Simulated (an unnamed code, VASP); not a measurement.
**Sn3Se in VASP and in the unnamed code**

Contents of INCAR:

```
PREC     = Accurate       # precision mode
ENCUT    = 520            # plane-wave cutoff, eV
EDIFF    = 1E-7           # SCF threshold, eV
ISMEAR   = 0              # smearing method
SIGMA    = 0.15           # smearing width, eV
LREAL    = False          # projectors in reciprocal space
LASPH    = True           # aspherical terms in the spheres
NELM     = 80             # most SCF steps
ALGO     = Normal         # electronic algorithm
ISIF     = 2              # what is computed and relaxed
LWAVE    = False          # write WAVECAR
LCHARG   = False          # write CHGCAR
GGA      = PS             # functional
NBANDS   = 32             # bands
```

File KPOINTS:

```
regular mesh
0
Gamma
  12 12 12
```

File POSCAR:

```
Sn3Se
1.0
    0.0000000000      3.6216036199      3.6216036199
    3.6581854746     -0.0365818547      3.6581854746
    3.6581854746      3.6581854746     -0.0365818547
Sn Se
3 1
Direct
    0.2500000000      0.2500000000      0.2500000000
    0.7500000000      0.7500000000      0.7500000000
    0.5000000000      0.5000000000      0.5000000000
    0.0000000000      0.0000000000      0.0000000000
```

Input for the unnamed code:

```yaml
crystal:
  lattice:
    - [0.0, 3.6216036199, 3.6216036199]
    - [3.6581854746, -0.0365818547, 3.6581854746]
    - [3.6581854746, 3.6581854746, -0.0365818547]
  atoms:
    - { symbol: Sn, position: [0.25, 0.25, 0.25] }
    - { symbol: Sn, position: [0.75, 0.75, 0.75] }
    - { symbol: Sn, position: [0.5, 0.5, 0.5] }
    - { symbol: Se, position: [0.0, 0.0, 0.0] }
basis:
  ecutwfc: 420
kpoints:
  mp_grid: { grid: [12, 12, 12] }
hamiltonian:
  xc: pbesol
scf:
  occupations: { method: gaussian, width: 0.15 }
output:
  forces: true
  stress: true
  eigenvalues: true
```

Change from the starting cell: strain -0.0200 x Voigt [0, 0, 0, 1, 0, 0], atoms carried along.

Alike in both runs: task single point; functional PBEsol; k mesh 12 × 12 × 12; occupations gaussian, width 0.15 eV; no spin polarisation.

```csv
,VASP,unnamed code
version,VASP 6.6.1,unnamed code
potentials or method,"VASP PAW PBE potentials, release 64 (Sn_d, Se)","scalar-relativistic, plane waves, PAW"
plane-wave cutoff (eV),520,420
valence electrons in the cell,48,58
```

|  | VASP | unnamed code | unnamed code less VASP |
| --- | --- | --- | --- |
| gap on the k mesh at the Fermi level (eV) | none | none | - |
| pressure (GPa) | 0.1 | 0.1 | +0.02 |
| traceless stress, the component that is largest in VASP (GPa) | 0.27 | 0.27 | -0.001 |
| rms of the force components (eV/Å) | 0.021 | 0.021 | +0.0001 |

VASP's potentials were made for PBE, not for PBEsol. Atom by atom the forces differ by 0.000 eV/Å (rms over components). A gap of «none» marks a metal or a gap that the smearing closes. VASP's potentials hold 48 valence electrons a cell and the unnamed code's 58, so a difference there can come from the potentials and not from the codes.

Cost of the runs:

- unnamed code: 25 s of wall time on 1 thread of an Intel Xeon 6975P-C (Granite Rapids), started by `dft run input.yaml --threads 1 --pin off --max-ram 2560MiB --backend cpu --events-out ev --progress --plain --runs-dir out`.

Each run was timed once on a shared host, so it is rough. A time includes anything else that the run computed. The unnamed code was a development build.
